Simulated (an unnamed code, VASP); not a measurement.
# P in VASP and in the unnamed code

```
CELL_PARAMETERS angstrom
4.71248 -0.00450 -0.00215
0.27571 5.43451 -0.02025
2.01113 1.96009 5.81043
ATOMIC_POSITIONS crystal
P 0.83302 0.28113 0.63241
P 0.80828 0.33741 0.10557
P 0.48234 0.28319 0.94509
P 0.51578 0.33457 0.43921
P 0.19627 0.63339 0.85756
P 0.16432 0.63031 0.52016
```

Change from the starting cell: the structure that the rattled cell fell into.

Alike in both runs: functional PBE; k mesh 6 × 6 × 6; occupations gaussian, width 0.02 eV; no spin polarisation.

The unnamed code relaxed the structure, and its values are those at the end. VASP's run is a single point on that final structure, the one shown.

```csv
,VASP,unnamed code
version,VASP 6.6.1,unnamed code
potentials or method,"VASP PAW PBE potentials, release 64 (P)","scalar-relativistic, plane waves, PAW"
plane-wave cutoff (eV),520,420
valence electrons in the cell,30,30
```

VASP gave:

```
gap on the k mesh at the Fermi level (eV) : 0.70
least direct gap on the mesh (eV)         : 1.19
pressure (GPa)                            : -0.2
rms of the force components (eV/Å)        : 0.026
```

Task: Which values does the unnamed code return?

Result: gap on the k mesh at the Fermi level (eV): 0.68; least direct gap on the mesh (eV): 1.17; pressure (GPa): 0.0; rms of the force components (eV/Å): 0.001.

Time and hardware:

|  | VASP | unnamed code |
| --- | --- | --- |
| wall time | not given | 5.5 min |
| run on | 1 core | 1 thread |
| processor | Intel Xeon 8259CL | Arm Neoverse V1 |
| launch command | `mpirun -np 1 vasp_std > vasp.out` | `dft run input.yaml --threads 1 --pin off --max-ram 2560MiB --backend cpu --events-out ev --progress --plain --runs-dir out` |

Each time is that of a single run on a host shared with other jobs, which can slow it. The unnamed code's time covers its whole relaxation, of 8 steps. The unnamed code was a development build.
